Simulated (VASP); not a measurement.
# Cs3La (Pm-3m) in VASP: notebook

Runs on Cs3La. Level: PBE. Tasks: single point.

Everything below comes from runs of VASP 6.6.1. Logs are shortened: lines on timing, memory, paths and dates and some standing lists are left out, and cuts for length are marked.

### 1 The cell of the first run

It takes space group Pm-3m (No. 221, cubic). Conventional cell: a = 5.598 Å, b = 5.598 Å, c = 5.598 Å, α = 90.00°, β = 90.00°, γ = 90.00°. Cs (site symmetry 4/mmm) has 8 Cs at 3.96 Å and 4 La at 3.96 Å within 5.2 Å. La (site symmetry m-3m) has 12 Cs at 3.96 Å within 5.2 Å.

The cell was generated, and may not be a known phase.

### 2 Single point, PBE

The input, INCAR:

```
SYSTEM = Cs3La
PREC     = Accurate       ! precision mode
ENCUT    = 500            ! plane-wave cutoff, eV
EDIFF    = 1E-6           ! SCF threshold, eV
ISMEAR   = 0              ! smearing method
SIGMA    = 0.1            ! smearing width, eV
LREAL    = .FALSE.        ! projectors in reciprocal space
LASPH    = .TRUE.         ! aspherical terms in the spheres
NELM     = 200            ! most SCF steps
ALGO     = Normal         ! electronic algorithm
ISIF     = 2              ! what is computed and relaxed
LWAVE    = .FALSE.        ! write WAVECAR
LCHARG   = .TRUE.         ! write CHGCAR
GGA      = PE             ! functional
LELF     = .TRUE.         ! ELF
LVHAR    = .TRUE.       
NBANDS   = 27             ! bands
GGA_COMPAT= .FALSE.      
LMAXMIX  = 6              ! l up to which the mixer works
```

The input, KPOINTS:

```
regular mesh
0
G
  4 4 4
  0 0 0
```

The input, POSCAR:

```
Cs3La
1.0
    5.5975445600      0.0000000000      0.0000000000
    0.0000000000      5.5975445600      0.0000000000
    0.0000000000      0.0000000000      5.5975445600
Cs La
3 1
Direct
    0.0000000000      0.5000000000      0.5000000000
    0.5000000000      0.0000000000      0.5000000000
    0.5000000000      0.5000000000      0.0000000000
    0.0000000000      0.0000000000      0.0000000000
```

Potentials or basis: VASP PAW PBE potentials, release 64 (Cs_sv, La).

Run with:

```
> cat potpaw_PBE.64/Cs_sv/POTCAR potpaw_PBE.64/La/POTCAR > POTCAR
> mpirun -np 1 vasp_std > vasp.out
```

OUTCAR:

```text
SYSTEM = Cs3La
   PREC = Accurate
   ENCUT = 500
   EDIFF = 1E-6
   ISMEAR = 0
   LREAL = .FALSE.
   LASPH = .TRUE.
   NELM = 200
   ISIF = 2
   GGA = PE

 ion  position               nearest neighbor table
   1  0.000  0.500  0.500-
   2  0.500  0.000  0.500-
   3  0.500  0.500  0.000-
   4  0.000  0.000  0.000-

  LATTYP: Found a simple cubic cell.
 ALAT       =     5.5975445600

  Lattice vectors:

 A1 = (   5.5975445600,   0.0000000000,   0.0000000000)
 A2 = (   0.0000000000,   5.5975445600,   0.0000000000)
 A3 = (   0.0000000000,   0.0000000000,   5.5975445600)

Analysis of symmetry for initial positions (statically):
=====================================================================
 Subroutine PRICEL returns:
 Original cell was already a primitive cell.

 Routine SETGRP: Setting up the symmetry group for a
 simple cubic supercell.

 Subroutine GETGRP returns: Found 48 space group operations
 (whereof 48 operations were pure point group operations)
 out of a pool of 48 trial point group operations.

The static configuration has the point symmetry O_h .

Analysis of symmetry for dynamics (positions and initial velocities):
=====================================================================
 Subroutine PRICEL returns:
 Original cell was already a primitive cell.

 Routine SETGRP: Setting up the symmetry group for a
 simple cubic supercell.

 Subroutine GETGRP returns: Found 48 space group operations
 (whereof 48 operations were pure point group operations)
 out of a pool of 48 trial point group operations.

The dynamic configuration has the point symmetry O_h .

 Subroutine INISYM returns: Found 48 space group operations
 (whereof 48 operations are pure point group operations),
 and found     1 'primitive' translations

----------------------------------------------------------------------------------------

                                     Primitive cell

  volume of cell :     175.3851

  direct lattice vectors                    reciprocal lattice vectors
     5.597544560  0.000000000  0.000000000     0.178649761  0.000000000  0.000000000
     0.000000000  5.597544560  0.000000000     0.000000000  0.178649761  0.000000000
     0.000000000  0.000000000  5.597544560     0.000000000  0.000000000  0.178649761

  length of vectors
     5.597544560  5.597544560  5.597544560     0.178649761  0.178649761  0.178649761

  position of ions in fractional coordinates (direct lattice)
     0.000000000  0.500000000  0.500000000
     0.500000000  0.000000000  0.500000000
     0.500000000  0.500000000  0.000000000
     0.000000000  0.000000000  0.000000000

  ion indices of the primitive-cell ions
   primitive index   ion index
                 1           1
                 2           2
                 3           3
                 4           4

----------------------------------------------------------------------------------------

 KPOINTS: regular mesh

Automatic generation of k-mesh.
 Grid dimensions read from file:
 generate k-points for:    4    4    4

 Generating k-lattice:

  Cartesian coordinates                     Fractional coordinates (reciprocal lattice)
     0.044662440  0.000000000  0.000000000     0.250000000  0.000000000  0.000000000
     0.000000000  0.044662440  0.000000000     0.000000000  0.250000000  0.000000000
     0.000000000  0.000000000  0.044662440     0.000000000  0.000000000  0.250000000

  Length of vectors
     0.044662440  0.044662440  0.044662440

  Shift w.r.t. Gamma in fractional coordinates (k-lattice)
     0.000000000  0.000000000  0.000000000

 Subroutine IBZKPT returns following result:
 ===========================================

 Found     10 irreducible k-points:

 Following reciprocal coordinates:
            Coordinates               Weight
  0.000000  0.000000  0.000000      1.000000
  0.250000  0.000000  0.000000      6.000000
  0.500000  0.000000  0.000000      3.000000
  0.250000  0.250000  0.000000     12.000000
  0.500000  0.250000  0.000000     12.000000
  0.500000  0.500000  0.000000      3.000000
  0.250000  0.250000  0.250000      8.000000
  0.500000  0.250000  0.250000     12.000000
  0.500000  0.500000  0.250000      6.000000
  0.500000  0.500000  0.500000      1.000000
   k-points           NKPTS =     10   k-points in BZ     NKDIM =     10   number of bands    NBANDS=     27
   number of dos      NEDOS =    301   number of ions     NIONS =      4
   total plane-waves  NPLWV =  74088
   dimension x,y,z NGX =    42 NGY =   42 NGZ =   42
   dimension x,y,z NGXF=    84 NGYF=   84 NGZF=   84
   ions per type =               3   1
   NGX,Y,Z   is equivalent  to a cutoff of  12.47, 12.47, 12.47 a.u.
   NGXF,Y,Z  is equivalent  to a cutoff of  24.95, 24.95, 24.95 a.u.
 SYSTEM =  Cs3La
   PREC   = accura    normal or accurate (medium, high low for compatibility)
   ISTART =      0    job   : 0-new  1-cont  2-samecut
   ICHARG =      2    charge: 1-file 2-atom 10-const
   ISPIN  =      1    spin polarized calculation?
   LNONCOLLINEAR =      F non collinear calculations
   LSORBIT =      F    spin-orbit coupling
   LASPH  =      T    aspherical Exc in radial PAW
   ENCUT  =  500.0 eV  36.75 Ry    6.06 a.u.  10.21 10.21 10.21*2*pi/ulx,y,z
   NELM   =    200;   NELMIN=  2; NELMDL= -5     # of ELM steps
   EDIFF  = 0.1E-05   stopping-criterion for ELM
   LREAL  =      F    real-space projection
   EDIFFG = 0.1E-04   stopping-criterion for IOM
   NSW    =      0    number of steps for IOM
   IBRION =     -1    ionic relax: 0-MD 1-quasi-New 2-CG
   NFREE  =      0    steps in history (QN), initial steepest desc. (CG)
   ISIF   =      2    stress and relaxation
   ISYM   =      2    0-nonsym 1-usesym 2-fastsym
   POTIM  = 0.5000    time-step for ionic-motion
   TEBEG  =    0.0;   TEEND  =   0.0 temperature during run
   PSTRESS=    0.0 pullay stress
   NELECT =      38.0000    total number of electrons
   NUPDOWN=      -1.0000    fix difference up-down
   EMIN   =  10.00;   EMAX   =-10.00  energy-range for DOS
   EFERMI =   0.00;   METHOD = LEGACY
   ISMEAR =     0;   SIGMA  =   0.10  broadening in eV -4-tet -1-fermi 0-gaus
   EFERMI_NEDOS =   21; number of points for ismear=-14 and -15
   IALGO  =     38    algorithm
   IMIX   =      4    mixing-type and parameters
     AMIX     =   0.40;   BMIX     =  1.00
     AMIX_MAG =   1.60;   BMIX_MAG =  1.00
  volume/ion in A,a.u.               =      43.85       295.89
  Fermi-wavevector in a.u.,A,eV,Ry     =   0.983268  1.858107 13.154324  0.966816
  Thomas-Fermi vector in A             =   2.114413
   LORBIT       =      0    0 simple, 1 ext, 2 COOP (PROOUT), +10 PAW based schemes
   GGA     = PE    functional components
   LHFCALC =     F    Hartree Fock is set to
   AEXX    =    0.0000 exact exchange contribution
   IVDW    =     0    specifies the selected vdW correction
   LEPSILON=     F    determine dielectric tensor
   LRPA    =     F    only Hartree local field effects (RPA)
 non-spin polarized calculation
 Gauss-broadening in eV      SIGMA  =   0.10
  energy-cutoff  :      500.00
  volume of cell :      175.39
 maximum number of plane-waves:      4492
 NGX is ok and might be reduce to    42
   NGX = 21   NGY = 21   NGZ = 21

 number of electron      37.9999997 magnetization

 Free energy of the ion-electron system (eV)
  ---------------------------------------------------
  ext. energy  EPLUGINS =         0.00000000
  ---------------------------------------------------
  free energy    TOTEN  =        -3.59207711 eV

  energy without entropy =       -3.54551372  energy(sigma->0) =       -3.56879542

 E-fermi :   4.6117     XC(G=0):  -8.6653

 val. band max:        4.6091415518   @ k =   0.2500   0.2500   0.0000
 cond. band min:       4.6238350732   @ k =   0.2500   0.0000   0.0000
 fundamental gap:      0.0146935214
 Fermi energy:         4.6116871907

 k-point     1 :       0.0000    0.0000    0.0000
  band No.  band energies     occupation
      1     -29.1060      2.00000
      2     -18.8276      2.00000
      3     -18.4953      2.00000
      4     -18.4953      2.00000
      5     -12.8400      2.00000
      6     -12.8400      2.00000
[... 19 lines left out ...]
     26       5.6195      0.00000
     27       5.6206      0.00000

 k-point     2 :       0.2500    0.0000    0.0000
  band No.  band energies     occupation
      1     -29.1058      2.00000
      2     -18.7885      2.00000
      3     -18.5397      2.00000
      4     -18.4943      2.00000
      5     -12.8373      2.00000
      6     -12.8373      2.00000
[... 19 lines left out ...]
     26       5.6033      0.00000
     27       5.6202      0.00000

 k-point     3 :       0.5000    0.0000    0.0000
  band No.  band energies     occupation
      1     -29.1056      2.00000
      2     -18.7249      2.00000
      3     -18.6083      2.00000
      4     -18.4933      2.00000
      5     -12.8346      2.00000
      6     -12.8346      2.00000
[... 19 lines left out ...]
     26       5.5774      0.00000
     27       5.6040      0.00000

 k-point     4 :       0.2500    0.2500    0.0000
  band No.  band energies     occupation
      1     -29.1056      2.00000
      2     -18.7523      2.00000
      3     -18.5528      2.00000
      4     -18.5191      2.00000
      5     -12.8405      2.00000
      6     -12.8347      2.00000
[... 19 lines left out ...]
     26       5.5967      0.00000
     27       5.6064      0.00000
[... 96 lines left out ...]
      4     -18.5494      2.00000
      5     -12.8460      2.00000
      6     -12.8422      2.00000
[... 19 lines left out ...]
     26       5.5904      0.00000
     27       5.6131      0.00000

 k-point     9 :       0.5000    0.5000    0.2500
  band No.  band energies     occupation
      1     -29.1051      2.00000
      2     -18.6064      2.00000
      3     -18.6064      2.00000
      4     -18.6059      2.00000
      5     -12.8496      2.00000
      6     -12.8496      2.00000
[... 19 lines left out ...]
     26       5.6104      0.00000
     27       5.6126      0.00000

 k-point    10 :       0.5000    0.5000    0.5000
  band No.  band energies     occupation
      1     -29.1049      2.00000
      2     -18.6041      2.00000
      3     -18.6041      2.00000
      4     -18.6041      2.00000
      5     -12.8575      2.00000
      6     -12.8575      2.00000
[... 19 lines left out ...]
     26       5.6193      0.00000
     27       5.6195      0.00000

------------------------ aborting loop because EDIFF is reached ----------------------------------------

  FORCE on cell =-STRESS in cart. coord.  units (eV):
  Direction    XX          YY          ZZ          XY          YZ          ZX
  --------------------------------------------------------------------------------------
  -------------------------------------------------------------------------------------
  Total        5.0657434      5.0657434      5.0657434      0.0000000     -0.0000000     -0.0000000
  in kB       46.2765628     46.2765628     46.2765628      0.0000000     -0.0000000     -0.0000000
  external PRESSURE =      46.2765628 kB  Pullay stress =       0.0000000 kB

 VOLUME and BASIS-vectors are now :
 -----------------------------------------------------------------------------
  energy-cutoff  :      500.00
  volume of cell :      175.39
      direct lattice vectors                 reciprocal lattice vectors
     5.597544560  0.000000000  0.000000000     0.178649761  0.000000000  0.000000000
     0.000000000  5.597544560  0.000000000     0.000000000  0.178649761  0.000000000
     0.000000000  0.000000000  5.597544560     0.000000000  0.000000000  0.178649761

 POSITION                                       TOTAL-FORCE (eV/Angst)
 -----------------------------------------------------------------------------------
      0.00000      2.79877      2.79877         0.000000      0.000000      0.000000
      2.79877      0.00000      2.79877         0.000000      0.000000      0.000000
      2.79877      2.79877      0.00000         0.000000      0.000000      0.000000
      0.00000      0.00000      0.00000         0.000000      0.000000      0.000000
 -----------------------------------------------------------------------------------
    total drift:                                0.000000     -0.000000     -0.000000

  FREE ENERGIE OF THE ION-ELECTRON SYSTEM (eV)
  ---------------------------------------------------
  free  energy   TOTEN  =        -3.5920771091 eV

  energy  without entropy=       -3.5455137216  energy(sigma->0) =       -3.56879542
```

Wall time 76 s (1 thread of Intel Xeon 8481C, shared host); peak memory 0.27 GiB.

What came out:

```yaml
Free_energy: -3.5921 eV
Pressure: 4.6 GPa
Band_gap_on_the_k_mesh: zero (bands 19 and 20 overlap by 1.51 eV)
```

Caveat: the cell stands under pressure; spin-orbit coupling is left out, which moves the levels of the heavy elements.

### 3 Single point, PBE

This run uses another cell than the first one, of 72.74 Å³/atom.

The input, INCAR:

```
PREC = Accurate ; ENCUT = 500
EDIFF = 1E-6 ; ISMEAR = 0
SIGMA = 0.1 ; LREAL = F
LASPH = T ; NELM = 200
ALGO = Normal ; ISIF = 2
LWAVE = F ; LCHARG = F
GGA = PE ; NBANDS = 27
GGA_COMPAT = F ; LMAXMIX = 6
```

The input, KPOINTS:

```
regular mesh
0
Gamma
  4 4 4
```

The input, POSCAR:

```
Cs3La
1.0
    6.6263812662      0.0000000000      0.0000000000
    0.0000000000      6.6263812662      0.0000000000
    0.0000000000      0.0000000000      6.6263812662
Cs La
3 1
Direct
    0.0000000000      0.5000000000      0.5000000000
    0.5000000000      0.0000000000      0.5000000000
    0.5000000000      0.5000000000      0.0000000000
    0.0000000000      0.0000000000      0.0000000000
```

Potentials or basis: VASP PAW PBE potentials, release 64 (Cs_sv, La).

Run with:

```
> cat potpaw_PBE.64/Cs_sv/POTCAR potpaw_PBE.64/La/POTCAR > POTCAR
> mpirun -np 1 vasp_std > vasp.out
```

OUTCAR:

```text
PREC = Accurate
   ENCUT = 500
   EDIFF = 1E-6
   ISMEAR = 0
   LREAL = F
   LASPH = T
   NELM = 200
   ISIF = 2
   GGA = PE

 ion  position               nearest neighbor table
   1  0.000  0.500  0.500-
   2  0.500  0.000  0.500-
   3  0.500  0.500  0.000-
   4  0.000  0.000  0.000-

  LATTYP: Found a simple cubic cell.
[... 479 lines left out ...]

  FORCE on cell =-STRESS in cart. coord.  units (eV):
  Direction    XX          YY          ZZ          XY          YZ          ZX
  --------------------------------------------------------------------------------------
  -------------------------------------------------------------------------------------
  Total        0.3919512      0.3919512      0.3919512      0.0000000     -0.0000000      0.0000000
  in kB        2.1583076      2.1583076      2.1583076      0.0000000     -0.0000000      0.0000000
  external PRESSURE =       2.1583076 kB  Pullay stress =       0.0000000 kB

 VOLUME and BASIS-vectors are now :
 -----------------------------------------------------------------------------
  energy-cutoff  :      500.00
  volume of cell :      290.96
      direct lattice vectors                 reciprocal lattice vectors
     6.626381266  0.000000000  0.000000000     0.150911932  0.000000000  0.000000000
     0.000000000  6.626381266  0.000000000     0.000000000  0.150911932  0.000000000
     0.000000000  0.000000000  6.626381266     0.000000000  0.000000000  0.150911932

 POSITION                                       TOTAL-FORCE (eV/Angst)
 -----------------------------------------------------------------------------------
      0.00000      3.31319      3.31319         0.000000      0.000000      0.000000
      3.31319      0.00000      3.31319         0.000000      0.000000      0.000000
      3.31319      3.31319      0.00000         0.000000      0.000000      0.000000
      0.00000      0.00000      0.00000         0.000000      0.000000      0.000000
 -----------------------------------------------------------------------------------
    total drift:                                0.000000     -0.000000     -0.000000

  FREE ENERGIE OF THE ION-ELECTRON SYSTEM (eV)
  ---------------------------------------------------
  free  energy   TOTEN  =        -5.0029250438 eV

  energy  without entropy=       -4.9504693033  energy(sigma->0) =       -4.97669717
```

Wall time 2.6 min (1 thread of Intel Xeon 8481C, shared host); peak memory 0.37 GiB.

What came out:

```
Free energy            : -5.0029 eV
Pressure               : 0.2 GPa
Band gap on the k mesh : zero (bands 19 and 20 overlap by 0.52 eV)
```

Levels at points of the mesh, in eV from the Fermi level:
```
           k point  band 15  band 16  band 17  band 18  band 19  band 20  band 21  band 22  band 23  band 24
(0.00, 0.00, 0.00)    -9.96    -9.96    -2.22    -0.49    -0.49    -0.17     0.06     0.06     0.06     0.26
(0.50, 0.00, 0.00)    -9.99    -9.99    -1.27    -0.79    -0.06     0.22     0.24     0.25     0.25     0.26
(0.50, 0.50, 0.00)   -10.04    -9.92    -0.65    -0.20     0.00     0.00     0.24     0.24     0.24     0.28
(0.50, 0.50, 0.50)    -9.92    -9.92    -0.88    -0.43    -0.43    -0.43     0.25     0.26     0.26     0.26
```

Caveat: spin-orbit coupling is left out, which moves the levels of the heavy elements.
